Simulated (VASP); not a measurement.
# Te2Mo (P6_3/mmc) in VASP: notebook, part 2 of 2

VASP 6.6.1.

## (4) Relaxation of cell and atoms, PBE

This run uses another cell than the first one, of 24.96 Å³/atom.

The input, INCAR:

```
SYSTEM = Te2Mo
PREC = Accurate
ENCUT = 600
EDIFF = 1E-6
ISMEAR = -1
SIGMA = 0.05
LREAL = .FALSE.
LASPH = .TRUE.
NELM = 60
ALGO = Normal
ISIF = 3
LWAVE = .FALSE.
LCHARG = .FALSE.
GGA = PE
IBRION = 2
NSW = 60
EDIFFG = -0.01
```

The input, KPOINTS:

```
Automatic mesh
0
G
  9 9 2
  0 0 0
```

The input, POSCAR:

```
Te2Mo
1.0
    3.5182000000      0.0000000000      0.0000000000
   -1.7591000000      3.0468505756      0.0000000000
    0.0000000000      0.0000000000     13.9736000000
Te Mo
4 2
Direct
    0.6666666667      0.3333333333      0.3790000000
    0.3333333333      0.6666666667      0.8790000000
    0.6666666667      0.3333333333      0.1210000000
    0.3333333333      0.6666666667      0.6210000000
    0.6666666667      0.3333333333      0.7500000000
    0.3333333333      0.6666666667      0.2500000000
```

The run is started by

```sh
> cat potpaw_PBE.64/Te/POTCAR potpaw_PBE.64/Mo_sv/POTCAR > POTCAR
> mpirun -np 1 vasp_std > vasp.out
```

It took 26 min on 1 thread of Intel Xeon 6975P-C (Granite Rapids), shared host; peak memory 0.38 GiB.

Results (log left out):

| Property | Result |
| --- | --- |
| Free energy | -36.0714 eV |
| Relaxed volume | 27.73 Å³/atom |
| Relaxed cell | a = 3.555 Å, b = 3.555 Å, c = 15.199 Å, α = 90.00°, β = 90.00°, γ = 120.00° |
| Space group after relaxing (to 0.1 Å) | P6_3/mmc (No. 194) |
| Energy gained by relaxing | 14.1 meV/atom |
| Ionic steps | 41 |
| Pressure after relaxing | 0.0 GPa |
| Band gap on the k mesh | 1.03 eV |

Step by step:
| step | energy change (eV) | largest force (eV/Å) | pressure (GPa) | volume (Å³) |
| --- | --- | --- | --- | --- |
| 1 | 0.0000 | 0.1884 | 2.89 | 149.79 |
| 3 | -0.0356 | 0.2241 | 0.12 | 153.64 |
| 5 | -0.0492 | 0.0712 | -0.06 | 156.25 |
| 7 | -0.0703 | 0.0033 | 0.49 | 158.09 |
| 9 | -0.0736 | 0.0763 | 0.99 | 159.52 |
| 11 | -0.0797 | 0.0706 | 0.17 | 162.16 |
| 13 | -0.0808 | 0.0786 | 0.03 | 162.77 |
| 15 | -0.0820 | 0.0147 | -0.20 | 165.26 |
| 17 | -0.0834 | 0.0037 | 0.00 | 164.10 |
| 19 | -0.0834 | 0.0121 | 0.09 | 164.01 |
| 21 | -0.0834 | 0.0030 | 0.04 | 164.06 |
| 23 | -0.0836 | 0.0111 | 0.06 | 164.14 |
| 25 | -0.0837 | 0.0178 | 0.04 | 164.34 |
| 27 | -0.0839 | 0.0271 | -0.05 | 164.87 |
| 29 | -0.0841 | 0.0379 | -0.16 | 165.60 |
| 31 | -0.0842 | 0.0293 | -0.15 | 165.83 |
| 33 | -0.0844 | 0.0065 | -0.06 | 166.73 |
| 35 | -0.0844 | 0.0087 | -0.09 | 166.34 |
| 37 | -0.0844 | 0.0008 | -0.07 | 166.58 |
| 39 | -0.0846 | 0.0077 | 0.02 | 166.41 |
| 41 | -0.0846 | 0.0018 | 0.03 | 166.38 |

Final structure:
```
Te Mo
1.0
     3.55530    0.00000    0.00000
    -1.77765    3.07898    0.00000
     0.00000    0.00000   15.19936
Te Mo
4 2
Direct
  0.66667 0.33333 0.36904
  0.33333 0.66667 0.86904
  0.66667 0.33333 0.13096
  0.33333 0.66667 0.63096
  0.66667 0.33333 0.75000
  0.33333 0.66667 0.25000
```

Levels at points of the mesh, in eV from the valence-band top:
| k point | band 22 | band 23 | band 24 | band 25 | band 26 | band 27 | band 28 | band 29 | band 30 | band 31 |
| --- | --- | --- | --- | --- | --- | --- | --- | --- | --- | --- |
| (0.00, 0.00, 0.00) | -0.91 | -0.91 | -0.87 | -0.78 | -0.12 | 2.97 | 2.97 | 3.02 | 3.02 | 3.23 |
| (0.00, 0.00, 0.50) | -0.92 | -0.92 | -0.92 | -0.26 | -0.26 | 2.99 | 2.99 | 2.99 | 2.99 | 3.27 |

Caveat: spin-orbit coupling is left out, which moves the levels of the heavy elements; this functional lacks dispersion, which binds layers or chains, so the pressure and a relaxed spacing across them are unreliable.

## (5) Single point, PBEsol+U

This run uses another cell than the first one, of 24.96 Å³/atom.

The input, INCAR:

```
SYSTEM = Te2Mo
PREC = Accurate
ENCUT = 520
EDIFF = 1E-6
ISMEAR = -1
SIGMA = 0.05
LREAL = .False.
LASPH = .True.
NELM = 150
ALGO = Normal
ISIF = 2
LWAVE = .False.
LCHARG = .True.
LMAXMIX = 4
LDAU = .True.
LDAUTYPE = 2
LDAUL = -1 2
LDAUU = 0 5
LDAUJ = 0 0
LDAUPRINT = 1
GGA = PS
LELF = .True.
LVHAR = .True.
NBANDS = 35
```

The input, KPOINTS:

```
Automatic mesh
0
Gamma
  9 9 2
  0 0 0
```

POSCAR is that of step 4.

The run is started by

```sh
> cat potpaw_PBE.64/Te/POTCAR potpaw_PBE.64/Mo_sv/POTCAR > POTCAR
> mpirun -np 1 vasp_std > vasp.out
```

Run time: 72 s. Hardware: 1 thread of AMD EPYC 9R45 (Zen 5), shared host; peak memory 0.3 GiB.

The run converged. Its results:

```yaml
Free_energy: -27.4056 eV
Pressure: 0.7 GPa
Largest_force: 0.205 eV/Å
Band_gap_on_the_k_mesh: 0.74 eV (least direct gap 1.04 eV)
```

Forces in eV/Å, atoms in the order of the input:
```
Te   0.000  0.000  0.205
Te   0.000  0.000  0.205
Te   0.000  0.000 -0.205
Te   0.000  0.000 -0.205
Mo   0.000  0.000  0.000
Mo   0.000  0.000  0.000
```

Stress tensor (GPa, compression positive):
```
0.30 0.00 0.00
0.00 0.30 0.00
0.00 0.00 1.64
```

Levels at points of the mesh, in eV from the valence-band top:
| k point | band 23 | band 24 | band 25 | band 26 | band 27 | band 28 | band 29 | band 30 |
| --- | --- | --- | --- | --- | --- | --- | --- | --- |
| (0.00, 0.00, 0.00) | -1.07 | -1.07 | -0.44 | 0.00 | 2.82 | 2.82 | 2.95 | 2.95 |
| (0.00, 0.00, 0.50) | -1.09 | -1.09 | -0.11 | -0.11 | 2.86 | 2.86 | 2.86 | 2.86 |

Eigenvalues of the final occupation matrices:
```
    site  spin  trace               eigenvalues
site 5 d     1   1.96  0.38 0.39 0.39 0.40 0.40
site 5 d     2   1.96  0.38 0.39 0.39 0.40 0.40
site 6 d     1   1.96  0.38 0.39 0.39 0.40 0.40
site 6 d     2   1.96  0.38 0.39 0.39 0.40 0.40
```

Caveat: the PAW data sets were made with another functional, which shifts forces and pressure a little; spin-orbit coupling is left out, which moves the levels of the heavy elements; this functional lacks dispersion, which binds layers or chains, so the pressure and a relaxed spacing across them are unreliable; the U is typed as a test and isn't derived for this compound.

## (6) Single point, PBEsol+U

This run uses another cell than the first one, of 24.96 Å³/atom.

Edit INCAR of step 5 so:

```diff
@@ -12,3 +12,3 @@
 LWAVE = .False.
-LCHARG = .True.
+LCHARG = .False.
 LMAXMIX = 4
@@ -17,3 +17,3 @@
 LDAUL = -1 2
-LDAUU = 0 5
+LDAUU = 0 6
 LDAUJ = 0 0
@@ -21,4 +21,2 @@
 GGA = PS
-LELF = .True.
-LVHAR = .True.
 NBANDS = 35
```

KPOINTS is that of step 5.

POSCAR is that of step 5.

Potentials or basis: VASP PAW PBE potentials, release 64 (Te, Mo_sv).

The run is started by

```sh
> cat potpaw_PBE.64/Te/POTCAR potpaw_PBE.64/Mo_sv/POTCAR > POTCAR
> mpirun -np 1 vasp_std > vasp.out
```

Wall time 75 s (1 thread of AMD EPYC 9R45 (Zen 5), shared host); peak memory 0.3 GiB.

The run converged. Its results:

```yaml
Free_energy: -25.0250 eV
Pressure: 1.1 GPa
Largest_force: 0.264 eV/Å
Band_gap_on_the_k_mesh: 0.73 eV (least direct gap 1.04 eV)
```

Forces on the atoms (eV/Å):
```
Te   0.000  0.000  0.264
Te   0.000  0.000  0.264
Te   0.000  0.000 -0.264
Te   0.000  0.000 -0.264
Mo   0.000  0.000  0.000
Mo   0.000  0.000  0.000
```

Stress tensor (GPa, compression positive):
```
0.65 0.00 0.00
0.00 0.65 0.00
0.00 0.00 2.11
```

Levels at points of the mesh, in eV from the valence-band top:
```csv
k point,band 24,band 25,band 26,band 27,band 28,band 29
"(0.00, 0.00, 0.00)",-1.07,-0.47,0.00,2.80,2.80,2.92
"(0.00, 0.00, 0.50)",-1.11,-0.11,-0.11,2.83,2.83,2.83
```

Eigenvalues of the final occupation matrices:
| site | spin | trace | eigenvalues |
| --- | --- | --- | --- |
| site 5 d | 1 | 1.95 | 0.38 0.38 0.38 0.40 0.40 |
| site 5 d | 2 | 1.95 | 0.38 0.38 0.38 0.40 0.40 |
| site 6 d | 1 | 1.95 | 0.38 0.38 0.38 0.40 0.40 |
| site 6 d | 2 | 1.95 | 0.38 0.38 0.38 0.40 0.40 |

Caveat: the PAW data sets were made with another functional, which shifts forces and pressure a little; spin-orbit coupling is left out, which moves the levels of the heavy elements; this functional lacks dispersion, which binds layers or chains, so the pressure and a relaxed spacing across them are unreliable; the U is typed as a test and isn't derived for this compound.

## (7) Summary

```csv
task,level,U,cell,cutoff (eV),gap on the mesh (eV),pressure (GPa),largest force (eV/Å)
single point,PBE,-,"a = 3.557, b = 3.557, c = 15.214 Å, angles 90.0, 90.0, 120.0°, 6 atoms, atomic positions A",520,1.03,0.0,0.01
single point,r2SCAN,-,"a = 3.564, b = 3.564, c = 14.726 Å, angles 90.0, 90.0, 120.0°, 6 atoms, atomic positions B",520,1.05,0.1,0.03
relaxation of cell and atoms,PBE,-,"relaxed from a = 3.518, b = 3.518, c = 13.974 Å, angles 90.0, 90.0, 120.0°, 6 atoms, atomic positions C",600,1.03,0.0,-
single point,PBEsol+U,Mo d U = 5.0 eV,"a = 3.518, b = 3.518, c = 13.974 Å, angles 90.0, 90.0, 120.0°, 6 atoms, atomic positions C",520,0.74,0.7,0.20
single point,PBEsol+U,Mo d U = 6.0 eV,"a = 3.518, b = 3.518, c = 13.974 Å, angles 90.0, 90.0, 120.0°, 6 atoms, atomic positions C",520,0.73,1.1,0.26
```

Alike in all rows: potentials or basis VASP PAW PBE potentials, release 64 (Te, Mo_sv); no spin polarisation; k mesh 9 × 9 × 2; smearing fermi-dirac 0.05 eV.

Caveats: spin-orbit coupling is left out, which moves the levels of the heavy elements; this functional lacks dispersion, which binds layers or chains, so the pressure and a relaxed spacing across them are unreliable (at least some runs); the PAW data sets were made with another functional, which shifts forces and pressure a little (at least some runs); the U is typed as a test and isn't derived for this compound (at least some runs).

Absolute energies hang on the potentials; compare differences alone.

## (8) How close it comes

Step 2. A measured gap of Te2Mo is 0.88 eV (indirect; 300 K; quoted in “Broadband infrared study of pressure-tunable Fano resonance and metallization transition in 2H-MoTe2”, 2022, pmc:9569381); the calculated 1.03 eV misses it by +0.15 eV. Spin-orbit coupling on Mo, Te is left out. The value is that of PBE on a finite k mesh, which can miss the band edges, without temperature or zero-point motion.

Step 3. Measured gap of Te2Mo: 0.88 eV (indirect; 300 K; quoted in “Broadband infrared study of pressure-tunable Fano resonance and metallization transition in 2H-MoTe2”, 2022, pmc:9569381). This calculation gives 1.05 eV (+0.17 eV). Spin-orbit coupling on Mo, Te is left out. The value is that of r2SCAN on a finite k mesh, which can miss the band edges, without temperature or zero-point motion.

Step 5. Against the measured gap of Te2Mo, 0.88 eV (indirect; 300 K; quoted in “Broadband infrared study of pressure-tunable Fano resonance and metallization transition in 2H-MoTe2”, 2022, pmc:9569381), the calculated 0.74 eV is off by -0.14 eV. Spin-orbit coupling on Mo, Te is left out. The value is that of PBEsol+U on a finite k mesh, which can miss the band edges, without temperature or zero-point motion.
